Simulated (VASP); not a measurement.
# Rh (Im-3m) in VASP: notebook

The runs below take Rh through single point, with PBE+U.

Everything below comes from runs of VASP 6.6.1. Logs are shortened: lines on timing, memory, paths and dates and some standing lists are left out, and cuts for length are marked.

**1. The cell of the first run**

The structure is cubic, space group Im-3m (No. 229). The conventional cell has a = 3.034 Å, b = 3.034 Å, c = 3.034 Å, α = 90.00°, β = 90.00°, γ = 90.00°. Within 3.5 Å of Rh (site symmetry m-3m) lie 14 Rh at 2.63 to 3.03 Å.

This isn't the form of Rh at room conditions, which is fcc.

**2. Single point, PBE+U, collinear spin, antiferromagnetic start**

Input file INCAR:

```
SYSTEM = Rh
  ALGO = Normal
  EDIFF = 1E-6
  ENCUT = 500
  GGA = PE
  GGA_COMPAT = .FALSE.
  ISIF = 2
  ISMEAR = -1
  ISPIN = 2
  LASPH = .TRUE.
  LCHARG = .FALSE.
  LDAU = .TRUE.
  LDAUJ = 0
  LDAUL = 2
  LDAUPRINT = 1
  LDAUTYPE = 2
  LDAUU = 1.5
  LMAXMIX = 4
  LORBIT = 11
  LREAL = .FALSE.
  LWAVE = .FALSE.
  MAGMOM = 0.25 -0.25
  NBANDS = 26
  NELM = 200
  NUPDOWN = 0.0
  PREC = Accurate
  SIGMA = 0.1
```

Input file KPOINTS:

```
k-points
0
G
  4 4 4
  0 0 0
```

Input file POSCAR:

```
Rh
1.0
    3.0344100000      0.0000000000      0.0000000000
    0.0000000000      3.0344100000      0.0000000000
    0.0000000000      0.0000000000      3.0344100000
Rh
2
Direct
    0.0000000000      0.0000000000      0.0000000000
    0.5000000000      0.5000000000      0.5000000000
```

Potentials or basis: VASP PAW PBE potentials, release 64 (Rh_pv).

Run with:

```
$ cat potpaw_PBE.64/Rh_pv/POTCAR > POTCAR
$ mpirun -np 1 vasp_std > vasp.out
```

OUTCAR:

```text
SYSTEM = Rh
   EDIFF = 1E-6
   ENCUT = 500
   GGA = PE
   ISIF = 2
   ISMEAR = -1
   ISPIN = 2
   LASPH = .TRUE.
   LORBIT = 11
   LREAL = .FALSE.
   NELM = 200
   NUPDOWN = 0.0
   PREC = Accurate

 ion  position               nearest neighbor table
   1  0.000  0.000  0.000-   2 2.63   2 2.63   2 2.63   2 2.63   2 2.63   2 2.63   2 2.63   2 2.63

   2  0.500  0.500  0.500-   1 2.63   1 2.63   1 2.63   1 2.63   1 2.63   1 2.63   1 2.63   1 2.63

  LATTYP: Found a simple cubic cell.
 ALAT       =     3.0344100000

  Lattice vectors:

 A1 = (   3.0344100000,   0.0000000000,   0.0000000000)
 A2 = (   0.0000000000,   3.0344100000,   0.0000000000)
 A3 = (   0.0000000000,   0.0000000000,   3.0344100000)

Analysis of symmetry for initial positions (statically):
=====================================================================
 Subroutine PRICEL returns following result:

  LATTYP: Found a body centered cubic cell.
 ALAT       =     3.0344100000
[... 12 lines left out ...]
 Subroutine GETGRP returns: Found 48 space group operations
 (whereof 48 operations were pure point group operations)
 out of a pool of 48 trial point group operations.

The static configuration has the point symmetry O_h .

Analysis of symmetry for dynamics (positions and initial velocities):
=====================================================================
 Subroutine PRICEL returns following result:

  LATTYP: Found a body centered cubic cell.
 ALAT       =     3.0344100000
[... 12 lines left out ...]
 Subroutine GETGRP returns: Found 48 space group operations
 (whereof 48 operations were pure point group operations)
 out of a pool of 48 trial point group operations.

The dynamic configuration has the point symmetry O_h .

Analysis of structural, dynamic, and magnetic symmetry:
=====================================================================
 Subroutine PRICEL returns following result:

  LATTYP: Found a body centered cubic cell.
 ALAT       =     3.0344100000
[... 12 lines left out ...]
 Subroutine GETGRP returns: Found 48 space group operations
 (whereof 48 operations were pure point group operations)
 out of a pool of 48 trial point group operations.

The overall configuration has the point symmetry O_h .

 Subroutine INISYM returns: Found 48 space group operations
 (whereof 48 operations are pure point group operations),
 and found     2 'primitive' translations

----------------------------------------------------------------------------------------

                                     Primitive cell

  volume of cell :      13.9699

  direct lattice vectors                    reciprocal lattice vectors
     1.517205000  1.517205000 -1.517205000     0.329553356  0.329553356  0.000000000
    -1.517205000  1.517205000  1.517205000     0.000000000  0.329553356  0.329553356
     1.517205000 -1.517205000  1.517205000     0.329553356  0.000000000  0.329553356

  length of vectors
     2.627876145  2.627876145  2.627876145     0.466058826  0.466058826  0.466058826

  position of ions in fractional coordinates (direct lattice)
     0.000000000  0.000000000  0.000000000

  ion indices of the primitive-cell ions
   primitive index   ion index
                 1           1

----------------------------------------------------------------------------------------

 KPOINTS: k-points

Automatic generation of k-mesh.
 Grid dimensions read from file:
 generate k-points for:    4    4    4

 Generating k-lattice:

  Cartesian coordinates                     Fractional coordinates (reciprocal lattice)
[... 113 lines left out ...]
  o =  0.6862  v =  0.0000  0.0000  0.0000  0.0000  0.0000  0.0000 -0.9065 -0.0000  0.4222 -0.0000      0.0000  0.0000  0.0000  0.0000  0.0000  0.0000  0.0000  0.0000  0.0000  0.0000
  o =  0.6989  v =  0.0000  0.0000  0.0000  0.0000  0.0000  0.0000  0.0000 -1.0000  0.0000 -0.0055      0.0000  0.0000  0.0000  0.0000  0.0000  0.0000  0.0000  0.0000  0.0000  0.0000
  o =  0.6989  v =  0.0000  0.0000  0.0000  0.0000  0.0000  0.0000 -0.0000 -0.0055 -0.0000  1.0000      0.0000  0.0000  0.0000  0.0000  0.0000  0.0000  0.0000  0.0000  0.0000  0.0000
  o =  0.6997  v =  1.0000  0.0000  0.0000  0.0000  0.0000  0.0000  0.0000  0.0000  0.0000  0.0000      0.0000  0.0000  0.0000  0.0000  0.0000  0.0000  0.0000  0.0000  0.0000  0.0000
  o =  0.6997  v =  0.0000 -0.9879 -0.0000 -0.1553 -0.0000  0.0000  0.0000  0.0000  0.0000  0.0000      0.0000  0.0000  0.0000  0.0000  0.0000  0.0000  0.0000  0.0000  0.0000  0.0000
  o =  0.6997  v =  0.0000  0.1553 -0.0000 -0.9879  0.0000  0.0000  0.0000  0.0000  0.0000  0.0000      0.0000  0.0000  0.0000  0.0000  0.0000  0.0000  0.0000  0.0000  0.0000  0.0000
  o =  0.8434  v =  0.0000 -0.0000 -0.0001  0.0000  1.0000  0.0000  0.0000  0.0000  0.0000  0.0000      0.0000  0.0000  0.0000  0.0000  0.0000  0.0000  0.0000  0.0000  0.0000  0.0000
  o =  0.8434  v =  0.0000 -0.0000  1.0000 -0.0000  0.0001  0.0000  0.0000  0.0000  0.0000  0.0000      0.0000  0.0000  0.0000  0.0000  0.0000  0.0000  0.0000  0.0000  0.0000  0.0000

atom =   2  type =  1  l = 2

 onsite density matrix

spin component  1

  0.6862  0.0000 -0.0000 -0.0000 -0.0000
  0.0000  0.6862  0.0000 -0.0000 -0.0000
 -0.0000  0.0000  0.6989 -0.0000 -0.0000
 -0.0000 -0.0000 -0.0000  0.6862 -0.0000
 -0.0000 -0.0000 -0.0000 -0.0000  0.6989

spin component  2

  0.6997  0.0000  0.0000  0.0000  0.0000
  0.0000  0.6997 -0.0000 -0.0000  0.0000
  0.0000 -0.0000  0.8434 -0.0000 -0.0000
  0.0000 -0.0000 -0.0000  0.6997  0.0000
  0.0000  0.0000 -0.0000  0.0000  0.8434

 occupancies and eigenvectors

  o =  0.6862  v =  0.0000 -0.6461 -0.0000  0.7633  0.0000  0.0000  0.0000  0.0000  0.0000  0.0000      0.0000  0.0000  0.0000  0.0000  0.0000  0.0000  0.0000  0.0000  0.0000  0.0000
  o =  0.6862  v =  0.0000  0.7633  0.0000  0.6461  0.0000  0.0000  0.0000  0.0000  0.0000  0.0000      0.0000  0.0000  0.0000  0.0000  0.0000  0.0000  0.0000  0.0000  0.0000  0.0000
  o =  0.6862  v =  1.0000  0.0000  0.0000  0.0000  0.0000  0.0000  0.0000  0.0000  0.0000  0.0000      0.0000  0.0000  0.0000  0.0000  0.0000  0.0000  0.0000  0.0000  0.0000  0.0000
  o =  0.6989  v =  0.0000  0.0000 -1.0000 -0.0000 -0.0034  0.0000  0.0000  0.0000  0.0000  0.0000      0.0000  0.0000  0.0000  0.0000  0.0000  0.0000  0.0000  0.0000  0.0000  0.0000
  o =  0.6989  v =  0.0000 -0.0000 -0.0034 -0.0000  1.0000  0.0000  0.0000  0.0000  0.0000  0.0000      0.0000  0.0000  0.0000  0.0000  0.0000  0.0000  0.0000  0.0000  0.0000  0.0000
  o =  0.6997  v =  0.0000  0.0000  0.0000  0.0000  0.0000  0.0000  0.9982  0.0000  0.0599  0.0000      0.0000  0.0000  0.0000  0.0000  0.0000  0.0000  0.0000  0.0000  0.0000  0.0000
  o =  0.6997  v =  0.0000  0.0000  0.0000  0.0000  0.0000  0.0000  0.0599 -0.0000 -0.9982  0.0000      0.0000  0.0000  0.0000  0.0000  0.0000  0.0000  0.0000  0.0000  0.0000  0.0000
  o =  0.6997  v =  0.0000  0.0000  0.0000  0.0000  0.0000  1.0000  0.0000  0.0000  0.0000  0.0000      0.0000  0.0000  0.0000  0.0000  0.0000  0.0000  0.0000  0.0000  0.0000  0.0000
  o =  0.8434  v =  0.0000  0.0000  0.0000  0.0000  0.0000  0.0000 -0.0000 -0.0015  0.0000  1.0000      0.0000  0.0000  0.0000  0.0000  0.0000  0.0000  0.0000  0.0000  0.0000  0.0000
  o =  0.8434  v =  0.0000  0.0000  0.0000  0.0000  0.0000  0.0000  0.0000 -1.0000  0.0000 -0.0015      0.0000  0.0000  0.0000  0.0000  0.0000  0.0000  0.0000  0.0000  0.0000  0.0000

 number of electron      29.9999995 magnetization      -0.0000000

 Free energy of the ion-electron system (eV)
  ---------------------------------------------------
  ext. energy  EPLUGINS =         0.00000000
  ---------------------------------------------------
  free energy    TOTEN  =       -10.91293398 eV

  energy without entropy =      -10.80252515  energy(sigma->0) =      -10.85772956

 E-fermi :  11.2809     XC(G=0): -13.8801

 val. band max:       11.1172622842   @ k =   0.5000   0.5000   0.2500
 cond. band min:      11.3073839456   @ k =   0.2500   0.2500   0.2500
 fundamental gap:      0.1901216615
 Fermi energy:        11.2809171571

 spin component 1

 k-point     1 :       0.0000    0.0000    0.0000
  band No.  band energies     occupation
      1     -34.9628      1.00000
      2     -34.9628      1.00000
      3     -34.9628      1.00000
      4     -34.3874      1.00000
      5     -34.3874      1.00000
      6     -34.3874      1.00000
[... 279 lines left out ...]
     25      32.5891      0.00000
     26      32.9895      0.00000
 Fermi energy:        11.2809171571

 spin component 2

 k-point     1 :       0.0000    0.0000    0.0000
  band No.  band energies     occupation
      1     -34.9628      1.00000
      2     -34.9628      1.00000
      3     -34.9628      1.00000
      4     -34.3874      1.00000
      5     -34.3874      1.00000
      6     -34.3874      1.00000
[... 279 lines left out ...]
     25      32.5891      0.00000
     26      32.9895      0.00000

------------------------ aborting loop because EDIFF is reached ----------------------------------------

  FORCE on cell =-STRESS in cart. coord.  units (eV):
  Direction    XX          YY          ZZ          XY          YZ          ZX
  --------------------------------------------------------------------------------------
  -------------------------------------------------------------------------------------
  Total        1.2173599      1.2173599      1.2173599      0.0000000      0.0000000      0.0000000
  in kB       69.8082592     69.8082592     69.8082592      0.0000000      0.0000000      0.0000000
  external PRESSURE =      69.8082592 kB  Pullay stress =       0.0000000 kB

 VOLUME and BASIS-vectors are now :
 -----------------------------------------------------------------------------
  energy-cutoff  :      500.00
  volume of cell :       27.94
      direct lattice vectors                 reciprocal lattice vectors
     3.034410000  0.000000000  0.000000000     0.329553356  0.000000000  0.000000000
     0.000000000  3.034410000  0.000000000     0.000000000  0.329553356  0.000000000
     0.000000000  0.000000000  3.034410000     0.000000000  0.000000000  0.329553356

 POSITION                                       TOTAL-FORCE (eV/Angst)
 -----------------------------------------------------------------------------------
      0.00000      0.00000      0.00000         0.000000      0.000000      0.000000
      1.51720      1.51720      1.51720        -0.000000     -0.000000     -0.000000
 -----------------------------------------------------------------------------------
    total drift:                                0.000000      0.000000     -0.000000

  FREE ENERGIE OF THE ION-ELECTRON SYSTEM (eV)
  ---------------------------------------------------
  free  energy   TOTEN  =       -10.9129339782 eV

  energy  without entropy=      -10.8025251504  energy(sigma->0) =      -10.85772956

 total charge

# of ion       s       p       d       tot
------------------------------------------
    1        0.386   6.252   7.194  13.831
    2        0.386   6.252   7.194  13.831
--------------------------------------------------
tot          0.771  12.503  14.388  27.662

 magnetization (x)

# of ion       s       p       d       tot
------------------------------------------
    1        0.004   0.004   0.329   0.336
    2       -0.004  -0.004  -0.329  -0.336
--------------------------------------------------
tot          0.000   0.000   0.000   0.000
```

Run time: 17 s. Hardware: 1 thread of Intel Xeon (Emerald Rapids), shared host; peak memory 0.15 GiB.

Results:

| Quantity | Value |
| --- | --- |
| Free energy | -10.9129 eV |
| Pressure | 7.0 GPa |
| Net moment | 0.00 μB per cell |
| Site moments | Rh +0.34, -0.34 μB |
| Valence electrons inside the program's atomic spheres | Rh 13.83 |

Eigenvalues of the final occupation matrices:
```csv
site,spin,trace,eigenvalues
site 1 d,1,3.79,0.70 0.70 0.70 0.84 0.84
site 1 d,2,3.46,0.69 0.69 0.69 0.70 0.70
site 2 d,1,3.46,0.69 0.69 0.69 0.70 0.70
site 2 d,2,3.79,0.70 0.70 0.70 0.84 0.84
```

Caveat: the k points lie up to 0.52 Å⁻¹ apart; the total moment is fixed, so each spin has its own Fermi level; the U is typed as a test and isn't derived for this compound. The state reached can hang on the start; a lower one may exist.

**3. Single point, PBE+U, collinear spin, antiferromagnetic start**

Input file INCAR:

```
PREC     = Accurate       # precision mode
ENCUT    = 500            # plane-wave cutoff, eV
EDIFF    = 1E-6           # SCF threshold, eV
ISMEAR   = -1             # smearing method
SIGMA    = 0.1            # smearing width, eV
LREAL    = F              # projectors in reciprocal space
LASPH    = T              # aspherical terms in the spheres
NELM     = 200            # most SCF steps
ALGO     = Normal         # electronic algorithm
ISIF     = 2              # what is computed and relaxed
LWAVE    = F              # write WAVECAR
LCHARG   = F              # write CHGCAR
ISPIN    = 2              # spin polarisation
MAGMOM   = 0.25 -0.25     # initial moments
LORBIT   = 11             # projections on sites
NUPDOWN  = 0.0            # fixed moment
LMAXMIX  = 4              # l up to which the mixer works
LDAU     = T              # DFT+U
LDAUTYPE = 2            
LDAUL    = 2              # shell
LDAUU    = 1.5            # U, eV
LDAUJ    = 0            
LDAUPRINT= 1            
GGA      = PE             # functional
NBANDS   = 26             # bands
GGA_COMPAT= F
```

Input file KPOINTS:

```
Automatic mesh
0
Gamma
  4 4 4
```

POSCAR is that of step 2.

Potentials or basis: VASP PAW PBE potentials, release 64 (Rh_pv).

Run with:

```
$ cat potpaw_PBE.64/Rh_pv/POTCAR > POTCAR
$ mpirun -np 1 vasp_std > vasp.out
```

It took 11 s on 1 thread of Intel Xeon 8481C, shared host; peak memory 0.15 GiB.

Results (log left out):

```
Free energy                                           : -10.9129 eV
Pressure                                              : 7.0 GPa
Net moment                                            : 0.00 μB per cell
Site moments                                          : Rh +0.34, -0.34 μB
Valence electrons inside the program's atomic spheres : Rh 13.83
```

Eigenvalues of the final occupation matrices:
| site | spin | trace | eigenvalues |
| --- | --- | --- | --- |
| site 1 d | 1 | 3.79 | 0.70 0.70 0.70 0.84 0.84 |
| site 1 d | 2 | 3.46 | 0.69 0.69 0.69 0.70 0.70 |
| site 2 d | 1 | 3.46 | 0.69 0.69 0.69 0.70 0.70 |
| site 2 d | 2 | 3.79 | 0.70 0.70 0.70 0.84 0.84 |

Caveat: the k points lie up to 0.52 Å⁻¹ apart; the total moment is fixed, so each spin has its own Fermi level; the U is typed as a test and isn't derived for this compound.
